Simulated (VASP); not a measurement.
# HgSbF6: single point with r2SCAN

The system is HgSbF6.

```
Hg Sb F
1.0
     0.03413    6.02284    0.08622
     6.11671    0.03413   -0.01448
     3.08647    2.96271   -4.67917
Hg Sb F
1 1 6
Cartesian
  0.0463 6.0076 0.0749
  3.0493 3.0336 0.0062
  1.5370 1.4448 0.0149
  7.6910 4.4793 -4.6674
  7.7954 7.5935 -4.6178
  4.6148 7.5278 -4.5857
  3.0884 2.9965 -2.6357
  6.1580 6.0900 -1.9625
```

| Item | Value |
| --- | --- |
| Program | VASP 6.6.1 |
| Task | single point |
| Functional | r2SCAN |
| Potentials or basis | VASP PAW PBE potentials, release 64 (Hg, Sb, F) |
| Cutoff | 520 eV |
| k mesh | 4 × 4 × 4, shifted |
| Occupations | fermi-dirac, width 0.0681 eV |
| Spin | no spin polarisation |
| Dipole correction | no |
| Further INCAR settings | ALGO = Normal; EDIFF = 1e-07; NBANDS = 40 |

The pressure is -0.2 GPa. The largest force is 3.920 eV/Å and the band gap on the k mesh is zero (an odd number of electrons rules out a gap without spin polarisation). The valence electrons inside the program's atomic spheres are Hg 10.37; Sb 1.91; F 6.08, 6.09, 6.05, 6.06 (each value once).

Forces in eV/Å, atoms in the order of the input:
```
Hg   0.015  1.290  0.399
Sb   0.322 -0.235 -0.072
F    2.051  2.153  0.019
F   -1.930  1.909  0.033
F   -2.825 -2.717 -0.057
F    2.390 -2.401 -0.075
F   -0.029  0.057  2.738
F    0.005 -0.055 -2.983
```

Stress tensor (GPa, compression positive):
```
 1.40 -0.50  0.08
-0.50  1.10 -0.42
 0.08 -0.42 -3.07
```

Levels at points of the mesh, in eV from the Fermi level:
| k point | band 26 | band 27 | band 28 | band 29 | band 30 | band 31 | band 32 | band 33 |
| --- | --- | --- | --- | --- | --- | --- | --- | --- |
| (0.12, 0.12, 0.12) | -2.20 | -1.77 | -1.76 | -0.92 | -0.14 | 2.83 | 4.57 | 5.26 |

Run time: 13 min on 1 thread of Intel(R) Xeon(R) Platinum 8259CL CPU @ 2.50GHz (Skylake/Cascade Lake) (shared host), peak memory 0.48 GiB.

Caveat: the PAW data sets were made with another functional, which shifts forces and pressure a little; spin-orbit coupling is left out, which moves the levels of the heavy elements; an odd number of electrons without spin polarisation forces a metal; a magnetic or distorted state may lie lower.
